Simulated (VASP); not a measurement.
# CmSi (Cmcm) in VASP: single point with PBE+U

Aim: the single point of CmSi with PBE+U.

Everything below comes from runs of VASP 6.6.1. Logs are shortened: lines on timing, memory, paths and dates and some standing lists are left out, and cuts for length are marked.

### 1 The cell of the first run

The structure is orthorhombic, space group Cmcm (No. 63). The conventional cell has a = 4.262 Å, b = 11.263 Å, c = 4.200 Å, α = 90.00°, β = 90.00°, γ = 90.00°. Cm (site symmetry m2m) has 7 Si at 3.13 to 3.27 Å and 10 Cm at 3.81 to 4.26 Å within 4.3 Å. Si (site symmetry m2m) has 2 Si at 2.55 Å and 7 Cm at 3.13 to 3.27 Å within 3.4 Å.

### 2 Single point, PBE+U, collinear spin

File INCAR:

```
SYSTEM = CmSi
ALGO     = Normal         ! electronic algorithm
EDIFF    = 1E-7           ! SCF threshold, eV
ENCUT    = 520            ! plane-wave cutoff, eV
GGA      = PE             ! functional
ISIF     = 2              ! what is computed and relaxed
ISMEAR   = 0              ! smearing method
ISPIN    = 2              ! spin polarisation
LASPH    = .TRUE.         ! aspherical terms in the spheres
LCHARG   = .FALSE.        ! write CHGCAR
LDAU     = .TRUE.         ! DFT+U
LDAUJ    = 0 0          
LDAUL    = 3 -1           ! shell
LDAUPRINT= 1            
LDAUTYPE = 2            
LDAUU    = 4 0            ! U, eV
LMAXMIX  = 6              ! l up to which the mixer works
LORBIT   = 11             ! projections on sites
LREAL    = .FALSE.        ! projectors in reciprocal space
LWAVE    = .FALSE.        ! write WAVECAR
MAGMOM   = 7 7 0 0        ! initial moments
NBANDS   = 34             ! bands
NELM     = 150            ! most SCF steps
PREC     = Accurate       ! precision mode
SIGMA    = 0.05           ! smearing width, eV
```

File KPOINTS:

```
k-points
0
G
  6 6 4
  0 0 0
```

File POSCAR:

```
CmSi
1.0
    2.1310420678     -5.6313548701      0.0000000000
    2.1310420678      5.6313548701      0.0000000000
    0.0000000000      0.0000000000      4.1996884376
Cm Si
2 2
Direct
    0.8547500000      0.1452500000      0.2500000000
    0.1452500000      0.8547500000      0.7500000000
    0.5640000000      0.4360000000      0.2500000000
    0.4360000000      0.5640000000      0.7500000000
```

Potentials or basis: VASP PAW PBE potentials, release 64 (Cm, Si).

Run with:

```
$ cat potpaw_PBE.64/Cm/POTCAR potpaw_PBE.64/Si/POTCAR > POTCAR
$ mpirun -np 1 vasp_std > vasp.out
```

OUTCAR:

```text
SYSTEM = CmSi
   EDIFF = 1E-7
   ENCUT = 520
   GGA = PE
   ISIF = 2
   ISMEAR = 0
   ISPIN = 2
   LASPH = .TRUE.
   LORBIT = 11
   LREAL = .FALSE.
   NELM = 150
   PREC = Accurate

 ion  position               nearest neighbor table
   1  0.855  0.145  0.250-   4 3.13   4 3.13   4 3.13   4 3.13   3 3.18   3 3.18   3 3.27
   2  0.145  0.855  0.750-   3 3.13   3 3.13   3 3.13   3 3.13   4 3.18   4 3.18   4 3.27
   3  0.564  0.436  0.250-   4 2.55   4 2.55   2 3.13   2 3.13   2 3.13   2 3.13   1 3.18   1 3.18
                             1 3.27
   4  0.436  0.564  0.750-   3 2.55   3 2.55   1 3.13   1 3.13   1 3.13   1 3.13   2 3.18   2 3.18
                             2 3.27

  LATTYP: Found a base centered orthorhombic cell.
 ALAT       =     4.2620841356
 B/A-ratio  =     2.6425357599
 C/A-ratio  =     0.9853602848

  Lattice vectors:

 A1 = (   2.1310420678,  -5.6313548701,   0.0000000000)
 A2 = (   2.1310420678,   5.6313548701,   0.0000000000)
 A3 = (   0.0000000000,   0.0000000000,   4.1996884376)

Analysis of symmetry for initial positions (statically):
=====================================================================
 Subroutine PRICEL returns:
 Original cell was already a primitive cell.

 Routine SETGRP: Setting up the symmetry group for a
 base centered orthorhombic supercell.

 Subroutine GETGRP returns: Found  8 space group operations
 (whereof  4 operations were pure point group operations)
 out of a pool of  8 trial point group operations.

The static configuration has the point symmetry C_2h.
 The point group associated with its full space group is D_2h.

Analysis of symmetry for dynamics (positions and initial velocities):
=====================================================================
 Subroutine PRICEL returns:
 Original cell was already a primitive cell.

 Routine SETGRP: Setting up the symmetry group for a
 base centered orthorhombic supercell.

[... 242 lines left out ...]
  o =  0.9873  v =  0.0000  0.0000  0.0000  0.9079 -0.0000 -0.4192  0.0000  0.0000  0.0000  0.0000  0.0000  0.0000  0.0000  0.0000      0.0000  0.0000  0.0000  0.0000  0.0000  0.0000  0.0000  0.0000  0.0000  0.0000  0.0000  0.0000  0.0000  0.0000
  o =  0.9878  v =  0.0000 -0.0000  0.0000 -0.4192 -0.0000 -0.9079 -0.0000  0.0000  0.0000  0.0000  0.0000  0.0000  0.0000  0.0000      0.0000  0.0000  0.0000  0.0000  0.0000  0.0000  0.0000  0.0000  0.0000  0.0000  0.0000  0.0000  0.0000  0.0000
  o =  0.9878  v = -0.9814 -0.0000 -0.1918 -0.0000  0.0000 -0.0000  0.0000  0.0000  0.0000  0.0000  0.0000  0.0000  0.0000  0.0000      0.0000  0.0000  0.0000  0.0000  0.0000  0.0000  0.0000  0.0000  0.0000  0.0000  0.0000  0.0000  0.0000  0.0000
  o =  0.9879  v =  0.0000  0.0000 -0.0000  0.0000 -0.6854  0.0000 -0.7282  0.0000  0.0000  0.0000  0.0000  0.0000  0.0000  0.0000      0.0000  0.0000  0.0000  0.0000  0.0000  0.0000  0.0000  0.0000  0.0000  0.0000  0.0000  0.0000  0.0000  0.0000
  o =  0.9886  v =  0.0000  0.0000 -0.0000  0.0000  0.7282  0.0000 -0.6854  0.0000  0.0000  0.0000  0.0000  0.0000  0.0000  0.0000      0.0000  0.0000  0.0000  0.0000  0.0000  0.0000  0.0000  0.0000  0.0000  0.0000  0.0000  0.0000  0.0000  0.0000
  o =  0.9895  v =  0.1918 -0.0000 -0.9814 -0.0000  0.0000 -0.0000  0.0000  0.0000  0.0000  0.0000  0.0000  0.0000  0.0000  0.0000      0.0000  0.0000  0.0000  0.0000  0.0000  0.0000  0.0000  0.0000  0.0000  0.0000  0.0000  0.0000  0.0000  0.0000

 number of electron      44.0000000 magnetization      15.3507209

 Free energy of the ion-electron system (eV)
  ---------------------------------------------------
  ext. energy  EPLUGINS =         0.00000000
  ---------------------------------------------------
  free energy    TOTEN  =       -47.78184279 eV

  energy without entropy =      -47.77826441  energy(sigma->0) =      -47.78005360

 E-fermi :   8.3281     XC(G=0): -10.4397

 val. band max:        8.3243373128   @ k =   0.5000   0.1667   0.0000
 cond. band min:       8.3447174421   @ k =   0.5000   0.3333   0.0000
 fundamental gap:      0.0203801293
 Fermi energy:         8.3281039920

 spin component 1

 k-point     1 :       0.0000    0.0000    0.0000
  band No.  band energies     occupation
      1     -44.0009      1.00000
      2     -43.9822      1.00000
      3     -13.9727      1.00000
      4     -13.7857      1.00000
      5     -13.7801      1.00000
      6     -13.6609      1.00000
[... 1769 lines left out ...]
     33      12.1230      0.00000
     34      12.4171      0.00000

 [... further k-points ...]
[... 5 lines left out ...]
  --------------------------------------------------------------------------------------
  -------------------------------------------------------------------------------------
  Total       -2.4827657     -4.0141543     -4.6054102      0.0000000      0.0000000      0.0000000
  in kB      -39.4633855    -63.8046981    -73.2026686      0.0000000      0.0000000      0.0000000
  external PRESSURE =     -58.8235841 kB  Pullay stress =       0.0000000 kB

 VOLUME and BASIS-vectors are now :
 -----------------------------------------------------------------------------
  energy-cutoff  :      520.00
  volume of cell :      100.80
      direct lattice vectors                 reciprocal lattice vectors
     2.131042068 -5.631354870  0.000000000     0.234626997 -0.088788580  0.000000000
     2.131042068  5.631354870  0.000000000     0.234626997  0.088788580  0.000000000
     0.000000000  0.000000000  4.199688438     0.000000000  0.000000000  0.238112902

 POSITION                                       TOTAL-FORCE (eV/Angst)
 -----------------------------------------------------------------------------------
      2.13104     -3.99545      1.04992         0.000000     -0.212932     -0.000000
      2.13104      3.99545      3.14977         0.000000      0.212932     -0.000000
      2.13104     -0.72081      1.04992         0.000000     -0.114839      0.000000
      2.13104      0.72081      3.14977         0.000000      0.114839      0.000000
 -----------------------------------------------------------------------------------
    total drift:                               -0.000000     -0.000000     -0.000000

  FREE ENERGIE OF THE ION-ELECTRON SYSTEM (eV)
  ---------------------------------------------------
  free  energy   TOTEN  =       -47.7818427875 eV

  energy  without entropy=      -47.7782644069  energy(sigma->0) =      -47.78005360

 total charge

# of ion       s       p       d       f       tot
--------------------------------------------------
    1        2.164   6.222   0.767   6.942  16.095
    2        2.164   6.222   0.767   6.942  16.095
    3        0.768   0.842   0.000   0.000   1.610
    4        0.768   0.842   0.000   0.000   1.610
--------------------------------------------------
tot          5.863  14.128   1.535  13.885  35.411

 magnetization (x)

# of ion       s       p       d       f       tot
--------------------------------------------------
    1        0.032  -0.075   0.313   6.861   7.131
    2        0.032  -0.075   0.313   6.861   7.131
    3       -0.015  -0.037   0.000   0.000  -0.052
    4       -0.015  -0.037   0.000   0.000  -0.052
--------------------------------------------------
tot          0.033  -0.223   0.626  13.722  14.157
```

OSZICAR:

```text
N       E                     dE             d eps       ncg     rms          rms(c)
DAV:   1     0.382980805020E+03    0.38298E+03   -0.19333E+04  5312   0.159E+03
[... 22 lines left out ...]
DAV:  24    -0.477818498694E+02    0.72860E-04   -0.28239E-04  8008   0.129E-01    0.576E-02
DAV:  25    -0.477818499385E+02   -0.69138E-07   -0.59438E-05  8678   0.386E-02    0.610E-02
DAV:  26    -0.477818435573E+02    0.63812E-05   -0.31190E-05  7300   0.436E-02    0.138E-02
DAV:  27    -0.477818431208E+02    0.43647E-06   -0.15573E-05  8858   0.238E-02    0.145E-02
DAV:  28    -0.477818430072E+02    0.11363E-06   -0.12009E-06  6880   0.533E-03    0.126E-02
DAV:  29    -0.477818428727E+02    0.13454E-06   -0.98661E-08  4224   0.254E-03    0.949E-03
DAV:  30    -0.477818427875E+02    0.85209E-07   -0.87448E-08  3782   0.219E-03
   1 F= -.47781843E+02 E0= -.47780054E+02  d E =-.357838E-02  mag=    15.3505
```

It took 9.3 min on 1 thread of Intel Xeon Platinum 8259CL at 2.50GHz (Skylake/Cascade Lake), shared host; peak memory 0.46 GiB.

What came out:

| Quantity | Value |
| --- | --- |
| Free energy | -47.7818 eV |
| Pressure | -5.9 GPa |
| Largest force | 0.213 eV/Å |
| Net moment | 15.35 μB per cell |
| Site moments | Cm +7.13; Si -0.05 μB |
| Valence electrons inside the program's atomic spheres | Cm 16.09; Si 1.61 |

Forces in eV/Å, atoms in the order of the input:
```
Cm   0.000 -0.213  0.000
Cm   0.000  0.213  0.000
Si   0.000 -0.115  0.000
Si   0.000  0.115  0.000
```

Stress tensor (GPa, compression positive):
```
-3.95  0.00  0.00
 0.00 -6.38  0.00
 0.00  0.00 -7.32
```

Eigenvalues of the final occupation matrices:
```tsv
site	spin	trace	eigenvalues
site 1 f	1	6.92	0.99 0.99 0.99 0.99 0.99 0.99 0.99
site 1 f	2	0.04	0.00 0.00 0.00 0.01 0.01 0.01 0.01
site 2 f	1	6.92	0.99 0.99 0.99 0.99 0.99 0.99 0.99
site 2 f	2	0.04	0.00 0.00 0.00 0.01 0.01 0.01 0.01
```

Caveat: the k points lie up to 0.37 Å⁻¹ apart; the magnetic or orbital state may not be the lowest; spin-orbit coupling is left out, which moves the levels of the heavy elements; the U is typed as a test and isn't derived for this compound.
